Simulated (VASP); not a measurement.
# Fe in VASP: settings compared, part 2 of 2

VASP 6.6.1.

## Step 3: Single point, PBEsol+D4, collinear spin, ferromagnetic start

This run uses another cell than the first one, of 10.66 Å³/atom.

Contents of INCAR:

```
SYSTEM = Fe
PREC = Accurate
ENCUT = 520
EDIFF = 1E-6
ISMEAR = -1
SIGMA = 0.05
LREAL = .False.
LASPH = .True.
NELM = 150
ALGO = Normal
ISIF = 2
LWAVE = .False.
LCHARG = .False.
ISPIN = 2
MAGMOM = 3
LORBIT = 11
LMAXMIX = 4
GGA = PS
IVDW = 13
NBANDS = 14
```

Contents of KPOINTS:

```
regular mesh
0
Gamma
  13 13 13
  0 0 0
```

Contents of POSCAR:

```
Fe
1.0
    0.0000000000      1.9601681666      1.9603652040
    1.3864758326      0.0000000000      1.9603652040
    1.3864758326      1.9601681666      0.0000000000
Fe
1
Direct
    0.0000000000      0.0000000000      0.0000000000
```

Potentials or basis: VASP PAW PBE potentials, release 64 (Fe).

Command:

```bash
$ cat potpaw_PBE.64/Fe/POTCAR > POTCAR
$ mpirun -np 1 vasp_std > vasp.out
```

Run time: 50 s. Hardware: 1 thread of Intel Xeon Platinum 8559C (Emerald Rapids), shared host; peak memory 0.2 GiB.

It converged, with:

```
Free energy                                           : -9.1367 eV
Pressure                                              : 0.0 GPa
Net moment                                            : 2.05 μB per cell
Site moments                                          : Fe +2.03 μB
Valence electrons inside the program's atomic spheres : Fe 7.42
Dispersion energy per atom                            : -0.216 eV
```

Levels at points of the mesh, in eV from the Fermi level:
Spin up:
```
           k point  band 1  band 2  band 3  band 4  band 5  band 6  band 7  band 8  band 9  band 10
(0.00, 0.00, 0.00)   -8.97   -2.48   -2.48   -2.48   -1.09   -1.09   25.49   25.49   25.50    31.02
```
Spin down:
| k point | band 1 | band 2 | band 3 | band 4 | band 5 | band 6 |
| --- | --- | --- | --- | --- | --- | --- |
| (0.00, 0.00, 0.00) | -8.71 | -0.71 | -0.71 | -0.71 | 1.44 | 1.44 |

Caveat: the PAW data sets were made with another functional, which shifts forces and pressure a little.

## Step 4: Single point, PBEsol, collinear spin, ferromagnetic start

This run uses another cell than the first one, of 10.79 Å³/atom.

Contents of INCAR:

```
ALGO = Normal ; EDIFF = 1E-7
ENCUT = 520 ; GGA = PS
ISIF = 2 ; ISMEAR = -1
ISPIN = 2 ; LASPH = True
LCHARG = True ; LELF = True
LMAXMIX = 4 ; LORBIT = 11
LREAL = False ; LVHAR = True
LWAVE = False ; MAGMOM = 3
NBANDS = 14 ; NELM = 150
PREC = Accurate ; SIGMA = 0.05
```

Contents of KPOINTS:

```
k-points
0
Gamma
  13 13 13
```

Contents of POSCAR:

```
Fe
1.0
    0.0000000000      1.9685770646      1.9688722329
    1.3924364531      0.0000000000      1.9688722329
    1.3924364531      1.9685770646      0.0000000000
Fe
1
Direct
    0.0000000000      0.0000000000      0.0000000000
```

Potentials or basis: VASP PAW PBE potentials, release 64 (Fe).

Command:

```bash
$ cat potpaw_PBE.64/Fe/POTCAR > POTCAR
$ mpirun -np 1 vasp_std > vasp.out
```

OUTCAR:

```text
EDIFF = 1E-7
   ENCUT = 520
   GGA = PS
   ISIF = 2
   ISMEAR = -1
   ISPIN = 2
   LASPH = True
   LORBIT = 11
   LREAL = False
   NELM = 150
   PREC = Accurate

 ion  position               nearest neighbor table
   1  0.000  0.000  0.000-

  LATTYP: Found a face centered orthorhombic cell.
 ALAT       =     2.7848729062
 B/A-ratio  =     1.4137643842
 C/A-ratio  =     1.4139763639

  Lattice vectors:

[... 1025 lines left out ...]
  --------------------------------------------------------------------------------------
  -------------------------------------------------------------------------------------
  Total       -0.0051779     -0.0020535     -0.0046134     -0.0000000      0.0000000      0.0000000
  in kB       -0.7685735     -0.3048170     -0.6847904     -0.0000000      0.0000000      0.0000000
  external PRESSURE =      -0.5860603 kB  Pullay stress =       0.0000000 kB

 VOLUME and BASIS-vectors are now :
 -----------------------------------------------------------------------------
  energy-cutoff  :      520.00
  volume of cell :       10.79
      direct lattice vectors                 reciprocal lattice vectors
     0.000000000  1.968577065  1.968872233    -0.359082814  0.253990565  0.253952487
     1.392436453  0.000000000  1.968872233     0.359082814 -0.253990565  0.253952487
     1.392436453  1.968577065  0.000000000     0.359082814  0.253990565 -0.253952487

 POSITION                                       TOTAL-FORCE (eV/Angst)
 -----------------------------------------------------------------------------------
      0.00000      0.00000      0.00000        -0.000000      0.000000      0.000000
 -----------------------------------------------------------------------------------
    total drift:                                0.000000     -0.000000      0.000000

  FREE ENERGIE OF THE ION-ELECTRON SYSTEM (eV)
  ---------------------------------------------------
  free  energy   TOTEN  =        -8.9221778964 eV

  energy  without entropy=       -8.9134123519  energy(sigma->0) =       -8.91779512

 total charge

# of ion       s       p       d       tot
------------------------------------------
    1        0.512   0.591   6.281   7.385

 magnetization (x)

# of ion       s       p       d       tot
------------------------------------------
    1       -0.013  -0.051   2.114   2.051
```

Run time: 62 s. Hardware: 1 thread of Intel Xeon Platinum 8559C (Emerald Rapids), shared host; peak memory 0.19 GiB.

What came out:

* Free energy: -8.9222 eV
* Pressure: -0.1 GPa
* Net moment: 2.07 μB per cell
* Site moments: Fe +2.05 μB
* Valence electrons inside the program's atomic spheres: Fe 7.38

Levels at points of the mesh, in eV from the Fermi level:
Spin up:
```tsv
k point	band 2	band 3	band 4	band 5	band 6	band 7	band 8	band 9
(0.00, 0.00, 0.00)	-2.45	-2.44	-2.44	-1.09	-1.09	25.37	25.38	25.38
```
Spin down:
| k point | band 1 | band 2 | band 3 | band 4 | band 5 | band 6 | band 7 | band 8 |
| --- | --- | --- | --- | --- | --- | --- | --- | --- |
| (0.00, 0.00, 0.00) | -8.62 | -0.65 | -0.65 | -0.65 | 1.46 | 1.46 | 25.30 | 25.30 |

Caveat: the PAW data sets were made with another functional, which shifts forces and pressure a little.

## Step 5: Overview

| level | cell | gap on the mesh (eV) | pressure (GPa) | moment (μB) |
| --- | --- | --- | --- | --- |
| PBEsol+D3(BJ) | a = 2.767, b = 2.397, c = 2.397 Å, angles 70.5, 54.7, 54.7°, 1 atom | none | -1.2 | 2.04 |
| PBEsol+D4 | a = 2.772, b = 2.401, c = 2.401 Å, angles 70.5, 54.7, 54.7°, 1 atom | none | 0.0 | 2.05 |
| PBEsol | a = 2.784, b = 2.412, c = 2.411 Å, angles 70.5, 54.7, 54.7°, 1 atom | none | -0.1 | 2.07 |

Alike in all rows: task single point; potentials or basis VASP PAW PBE potentials, release 64 (Fe); spin collinear, ferromagnetic start; k mesh 13 × 13 × 13; cutoff (eV) 520; smearing fermi-dirac 0.05 eV.

Caveats: the PAW data sets were made with another functional, which shifts forces and pressure a little; three body term missing (at least some runs).

Total energies depend on the potentials used, so only differences within one code and one set of settings carry meaning.
